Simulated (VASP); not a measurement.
# PaH2 (I4/mmm) in VASP: a series of runs

The runs below take PaH2 through single point, with PBE.

All numbers are computed with VASP 6.6.1; they aren't measurements. Logs are shortened: lines on timing, memory, paths and dates and some standing lists are left out, and cuts for length are marked.

### 1 The cell of the first run

Symmetry: I4/mmm, No. 139, tetragonal system. The conventional cell has a = 4.029 Å, b = 4.029 Å, c = 4.133 Å, α = 90.00°, β = 90.00°, γ = 90.00°. Pa (site symmetry 4/mmm) has 8 H at 2.26 Å within 3.0 Å. Within 2.7 Å of H (site symmetry -4m2) lie 2 H at 2.07 Å and 4 Pa at 2.26 Å.

### 2 Single point, PBE, collinear spin

INCAR reads:

```
ALGO = Normal
EDIFF = 1E-7
ENCUT = 520
GGA = PE
ISIF = 2
ISMEAR = 0
ISPIN = 2
LASPH = True
LCHARG = False
LMAXMIX = 6
LORBIT = 11
LREAL = False
LWAVE = False
MAGMOM = 0.05 0 0
NBANDS = 18
NELM = 150
PREC = Accurate
SIGMA = 0.05
```

KPOINTS reads:

```
k-points
0
Gamma
  12 12 12
```

POSCAR reads:

```
PaH2
1.0
   -2.0143868760      2.0143868760      2.0665245383
    2.0143868760     -2.0143868760      2.0665245383
    2.0143868760      2.0143868760     -2.0665245383
Pa H
1 2
Direct
    0.0000000000      0.0000000000      0.0000000000
    0.7500000000      0.2500000000      0.5000000000
    0.2500000000      0.7500000000      0.5000000000
```

Potentials or basis: VASP PAW PBE potentials, release 64 (Pa, H).

Command:

```sh
$ cat potpaw_PBE.64/Pa/POTCAR potpaw_PBE.64/H/POTCAR > POTCAR
$ mpirun -np 1 vasp_std > vasp.out
```

OUTCAR:

```text
EDIFF = 1E-7
   ENCUT = 520
   GGA = PE
   ISIF = 2
   ISMEAR = 0
   ISPIN = 2
   LASPH = True
   LORBIT = 11
   LREAL = False
   NELM = 150
   PREC = Accurate

 ion  position               nearest neighbor table
   1  0.000  0.000  0.000-   2 2.26   3 2.26   2 2.26   3 2.26   2 2.26   3 2.26   2 2.26   3 2.26

   2  0.750  0.250  0.500-   1 2.26   1 2.26   1 2.26   1 2.26
   3  0.250  0.750  0.500-   1 2.26   1 2.26   1 2.26   1 2.26

  LATTYP: Found a body centered tetragonal cell.
 ALAT       =     4.0287737520
 C/A-ratio  =     1.0258826459

  Lattice vectors:

 A1 = (  -2.0143868760,   2.0143868760,   2.0665245383)
 A2 = (   2.0143868760,  -2.0143868760,   2.0665245383)
 A3 = (   2.0143868760,   2.0143868760,  -2.0665245383)

Analysis of symmetry for initial positions (statically):
=====================================================================
 Subroutine PRICEL returns:
 Original cell was already a primitive cell.

 Routine SETGRP: Setting up the symmetry group for a
 body centered tetragonal supercell.

 Subroutine GETGRP returns: Found 16 space group operations
 (whereof 16 operations were pure point group operations)
 out of a pool of 16 trial point group operations.

The static configuration has the point symmetry D_4h.

Analysis of symmetry for dynamics (positions and initial velocities):
=====================================================================
 Subroutine PRICEL returns:
 Original cell was already a primitive cell.

 Routine SETGRP: Setting up the symmetry group for a
 body centered tetragonal supercell.

 Subroutine GETGRP returns: Found 16 space group operations
 (whereof 16 operations were pure point group operations)
 out of a pool of 16 trial point group operations.

The dynamic configuration has the point symmetry D_4h.

Analysis of structural, dynamic, and magnetic symmetry:
=====================================================================
 Subroutine PRICEL returns:
 Original cell was already a primitive cell.

 Routine SETGRP: Setting up the symmetry group for a
 body centered tetragonal supercell.

 Subroutine GETGRP returns: Found 16 space group operations
 (whereof 16 operations were pure point group operations)
 out of a pool of 16 trial point group operations.

The overall configuration has the point symmetry D_4h.

 Subroutine INISYM returns: Found 16 space group operations
 (whereof 16 operations are pure point group operations),
 and found     1 'primitive' translations

[... 121 lines left out ...]
   GGA     = PE    functional components
   LHFCALC =     F    Hartree Fock is set to
   AEXX    =    0.0000 exact exchange contribution
   IVDW    =     0    specifies the selected vdW correction
   LEPSILON=     F    determine dielectric tensor
   LRPA    =     F    only Hartree local field effects (RPA)
 spin polarized calculation
 Gauss-broadening in eV      SIGMA  =   0.05
  energy-cutoff  :      520.00
  volume of cell :       33.54
 maximum number of plane-waves:       943
 NGX is ok and might be reduce to    28
   NGX = 13   NGY = 13   NGZ = 13

 number of electron      15.0000000 magnetization      -0.0012356

 number of electron      15.0000000 magnetization       0.0000514

 Free energy of the ion-electron system (eV)
  ---------------------------------------------------
  ext. energy  EPLUGINS =         0.00000000
  ---------------------------------------------------
  free energy    TOTEN  =       -17.00112490 eV

  energy without entropy =      -16.99768025  energy(sigma->0) =      -16.99940258

 E-fermi :   9.9732     XC(G=0): -11.4465

 val. band max:        9.9700837686   @ k =  -0.3333   0.2500  -0.0000
 cond. band min:       9.9760943656   @ k =   0.5000   0.5000  -0.0000
 fundamental gap:      0.0060105970
 Fermi energy:         9.9732433059

 spin component 1

 k-point     1 :       0.0000    0.0000    0.0000
  band No.  band energies     occupation
      1     -32.2830      1.00000
      2      -7.8728      1.00000
      3      -7.8728      1.00000
      4      -7.7237      1.00000
      5       1.3265      1.00000
      6       6.5484      1.00000
[... 493 lines left out ...]
     17      15.9618      0.00000
     18      18.2673      0.00000

 [... further k-points ...]

 spin component 2

 k-point     1 :       0.0000    0.0000    0.0000
  band No.  band energies     occupation
      1     -32.2830      1.00000
      2      -7.8728      1.00000
      3      -7.8728      1.00000
      4      -7.7237      1.00000
      5       1.3266      1.00000
      6       6.5484      1.00000
[... 493 lines left out ...]
     17      15.9618      0.00000
     18      18.2673      0.00000

 [... further k-points ...]
[... 5 lines left out ...]
  --------------------------------------------------------------------------------------
  -------------------------------------------------------------------------------------
  Total        0.0126627      0.0126627      0.0037982      0.0000000      0.0000000      0.0000000
  in kB        0.6048563      0.6048563      0.1814248      0.0000000      0.0000000      0.0000000
  external PRESSURE =       0.4637124 kB  Pullay stress =       0.0000000 kB

 VOLUME and BASIS-vectors are now :
 -----------------------------------------------------------------------------
  energy-cutoff  :      520.00
  volume of cell :       33.54
      direct lattice vectors                 reciprocal lattice vectors
    -2.014386876  2.014386876  2.066524538     0.000000000  0.248214484  0.241952123
     2.014386876 -2.014386876  2.066524538     0.248214484  0.000000000  0.241952123
     2.014386876  2.014386876 -2.066524538     0.248214484  0.248214484  0.000000000

 POSITION                                       TOTAL-FORCE (eV/Angst)
 -----------------------------------------------------------------------------------
      0.00000      0.00000      0.00000         0.000000      0.000000     -0.000000
     -0.00000      2.01439      1.03326        -0.000000     -0.000000      0.000000
      2.01439     -0.00000      1.03326        -0.000000     -0.000000     -0.000000
 -----------------------------------------------------------------------------------
    total drift:                               -0.000000     -0.000000      0.000000

  FREE ENERGIE OF THE ION-ELECTRON SYSTEM (eV)
  ---------------------------------------------------
  free  energy   TOTEN  =       -17.0011248989 eV

  energy  without entropy=      -16.9976802538  energy(sigma->0) =      -16.99940258

 total charge

# of ion       s       p       d       f       tot
--------------------------------------------------
    1        2.164   5.910   1.376   1.248  10.697
    2        0.560   0.016   0.000   0.000   0.576
    3        0.560   0.016   0.000   0.000   0.576
--------------------------------------------------
tot          3.283   5.942   1.376   1.248  11.848

 magnetization (x)

# of ion       s       p       d       f       tot
--------------------------------------------------
    1        0.000   0.000   0.000   0.000   0.000
    2       -0.000   0.000   0.000   0.000  -0.000
    3       -0.000   0.000   0.000   0.000  -0.000
--------------------------------------------------
tot         -0.000   0.000   0.000   0.000   0.000
```

stdout:

```text
POSCAR found type information on POSCAR PaH
 POSCAR found :  2 types and       3 ions
 scaLAPACK will be used
 LDA part: xc-table for (Slater+PW92), standard interpolation
 POSCAR, INCAR and KPOINTS ok, starting setup
 FFT: planning ... GRIDC
 FFT: planning ... GRID_SOFT
 FFT: planning ... GRID
 WAVECAR not read
 entering main loop
```

Wall time 1.7 min (1 thread of Intel Xeon 6975P-C (Granite Rapids), shared host); peak memory 0.31 GiB.

What came out:

| Item | Value |
| --- | --- |
| Free energy | -17.0011 eV |
| Pressure | 0.0 GPa |
| Net moment | 0.00 μB per cell |
| Valence electrons inside the program's atomic spheres | Pa 10.70; H 0.58 |

Caveat: spin-orbit coupling is left out, which moves the levels of the heavy elements.

### 3 Single point, PBE, collinear spin

This run uses another cell than the first one, of 11.23 Å³/atom.

INCAR reads:

```
ALGO = Fast
EDIFF = 1E-6
ENCUT = 520
GGA = PE
ISIF = 2
ISMEAR = 0
ISPIN = 2
LASPH = T
LCHARG = T
LELF = T
LMAXMIX = 6
LORBIT = 11
LREAL = F
LVHAR = T
LWAVE = F
MAGMOM = 0.05 0 0
NBANDS = 18
NELM = 150
PREC = Accurate
SIGMA = 0.05
```

KPOINTS is that of step 2.

POSCAR reads:

```
PaH2
1.0
   -2.0156236539      2.0156236539      2.0722452527
    2.0156236539     -2.0156236539      2.0722452527
    2.0156236539      2.0156236539     -2.0722452527
Pa H
1 2
Direct
    0.0000000000      0.0000000000      0.0000000000
    0.7500000000      0.2500000000      0.5000000000
    0.2500000000      0.7500000000      0.5000000000
```

Potentials or basis: VASP PAW PBE potentials, release 64 (Pa, H).

Command:

```sh
$ cat potpaw_PBE.64/Pa/POTCAR potpaw_PBE.64/H/POTCAR > POTCAR
$ mpirun -np 1 vasp_std > vasp.out
```

Run time: 2.9 min. Hardware: 1 thread of Intel Xeon 6975P-C (Granite Rapids), shared host; peak memory 0.31 GiB.

The run converged. Its results:

| Quantity | Value |
| --- | --- |
| Free energy | -17.0011 eV |
| Pressure | -0.3 GPa |
| Net moment | 0.00 μB per cell |
| Valence electrons inside the program's atomic spheres | Pa 10.69; H 0.57 |

Levels at points of the mesh, in eV from the Fermi level:
Spin up:
| k point | band 4 | band 5 | band 6 | band 7 | band 8 | band 9 | band 10 | band 11 | band 12 | band 13 |
| --- | --- | --- | --- | --- | --- | --- | --- | --- | --- | --- |
| (0.00, 0.00, 0.00) | -17.71 | -8.63 | -3.43 | -0.06 | -0.06 | 0.51 | 0.51 | 1.25 | 1.35 | 1.35 |
| (0.50, 0.00, 0.00) | -17.82 | -7.03 | -3.20 | -1.12 | 0.26 | 0.58 | 0.88 | 1.11 | 1.25 | 1.53 |
| (0.50, 0.50, 0.00) | -17.93 | -5.01 | -3.49 | -3.13 | 0.00 | 0.59 | 0.94 | 0.99 | 1.18 | 1.55 |
| (0.50, 0.50, 0.50) | -19.05 | -7.83 | -2.96 | -1.92 | 0.21 | 0.53 | 0.53 | 1.41 | 1.53 | 1.53 |
Spin down:
| k point | band 6 | band 7 | band 8 | band 9 | band 10 | band 11 |
| --- | --- | --- | --- | --- | --- | --- |
| (0.00, 0.00, 0.00) | -3.43 | -0.06 | -0.06 | 0.51 | 0.51 | 1.25 |
| (0.50, 0.00, 0.00) | -3.20 | -1.12 | 0.26 | 0.58 | 0.88 | 1.11 |
| (0.50, 0.50, 0.00) | -3.49 | -3.13 | 0.00 | 0.59 | 0.94 | 0.99 |
| (0.50, 0.50, 0.50) | -2.96 | -1.92 | 0.21 | 0.53 | 0.53 | 1.41 |

Caveat: spin-orbit coupling is left out, which moves the levels of the heavy elements.
